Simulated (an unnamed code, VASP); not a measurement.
TiH4 in VASP and in the unnamed code

```xyz
10
Lattice="0.0000 3.5122 3.5122 3.5122 0.0000 3.5122 3.5122 3.5122 0.0000" Properties=species:S:1:pos:R:3 pbc="T T T"
Ti    1.7561    1.7561    1.7561
Ti    5.2683    5.2683    5.2683
H     4.2498    4.2498    4.2498
H     2.7747    2.7747    4.2498
H     2.7747    4.2498    2.7747
H     4.2498    2.7747    2.7747
H     4.2498    4.2498    2.7747
H     2.7747    2.7747    2.7747
H     4.2498    2.7747    4.2498
H     2.7747    4.2498    4.2498
```

Alike in both runs: functional PBE; k mesh 10 × 10 × 10; occupations gaussian, width 0.1 eV; no spin polarisation.

The unnamed code relaxed the structure, and its values are those at the end. VASP's run is a single point on that final structure, the one shown.

```csv
,VASP,unnamed code
version,VASP 6.6.1,unnamed code
potentials or method,"VASP PAW PBE potentials, release 64 (Ti_sv, H)","scalar-relativistic, plane waves, PAW"
plane-wave cutoff (eV),520,420
valence electrons in the cell,32,32
```

The unnamed code gave:

| Quantity | Value |
| --- | --- |
| gap on the k mesh at the Fermi level (eV) | none |
| pressure (GPa) | 0.0 |

What did VASP give for the same quantities?

gap on the k mesh at the Fermi level (eV): none; pressure (GPa): -0.2.

A gap of «none» marks a metal or a gap that the smearing closes. With one functional, cell and mesh, what is left measures potentials, basis and numerics.

How long it took:

|  | VASP | unnamed code |
| --- | --- | --- |
| wall time | not given | 26 s |
| run on | 1 core | 1 thread |
| processor | Intel Xeon 8259CL | Intel Xeon Platinum 8375C (Ice Lake) |
| launch command | `mpirun -np 1 vasp_std > vasp.out` | `dft run input.yaml --threads 1 --pin off --max-ram 2048MiB --backend cpu --events-out ev --progress --plain --runs-dir out` |

Each run was timed once on a shared host, so it is rough. The unnamed code's time covers its whole relaxation, of 5 steps. The unnamed code was a development build.
